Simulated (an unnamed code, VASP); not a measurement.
# Two plane-wave programs on ScSb2P3

```
Sc Sb P
1.0
     2.49915   -2.49918    0.00000
     2.49915    2.49918    0.00000
     0.00000    0.00000   10.63380
Sc Sb P
1 2 3
Direct
  0.00000 0.00000 0.00000
  0.50000 0.50000 0.25002
  0.50000 0.50000 0.74998
  0.00000 0.50000 0.50000
  0.50000 0.00000 0.50000
  0.50000 0.50000 0.00000
```

Alike in both runs: functional PBE; k mesh 4 × 4 × 2; occupations gaussian, width 0.1 eV; no spin polarisation.

The unnamed code relaxed the structure, and its values are those at the end. VASP's run is a single point on that final structure, the one shown.

```csv
,VASP,unnamed code
version,VASP 6.6.1,unnamed code
potentials or method,"VASP PAW PBE potentials, release 64 (Sc_sv, Sb, P)","scalar-relativistic, plane waves, PAW"
plane-wave cutoff (eV),520,420
valence electrons in the cell,36,56
```

```csv
,VASP,unnamed code,unnamed code less VASP
gap on the k mesh at the Fermi level (eV),none,none,-
pressure (GPa),0.2,0.3,+0.02
rms of the force components (eV/Å),0.017,0.011,-0.0062
```

A gap of «none» marks a metal or a gap that the smearing closes. VASP's potentials hold 36 valence electrons a cell and the unnamed code's 56, so a difference there can come from the potentials and not from the codes.

The k mesh is coarse, so the values compare programs but aren't converged. Neither program's run includes spin-orbit coupling.

How long it took:

|  | unnamed code | VASP |
| --- | --- | --- |
| wall time | 42 s | not given |
| run on | 1 thread | 1 core |
| processor | AMD EPYC 7R43 (Zen 3) | virtual AMD Turin |
| launch command | `dft run input.yaml --threads 1 --pin off --max-ram 2560MiB --backend cpu --events-out ev --progress --plain --runs-dir out` | `mpirun -np 1 vasp_std > vasp.out` |

Each run was timed once on a host shared with other jobs, which can slow it. The unnamed code's time covers its whole relaxation, of 12 steps. The unnamed code was a development build.
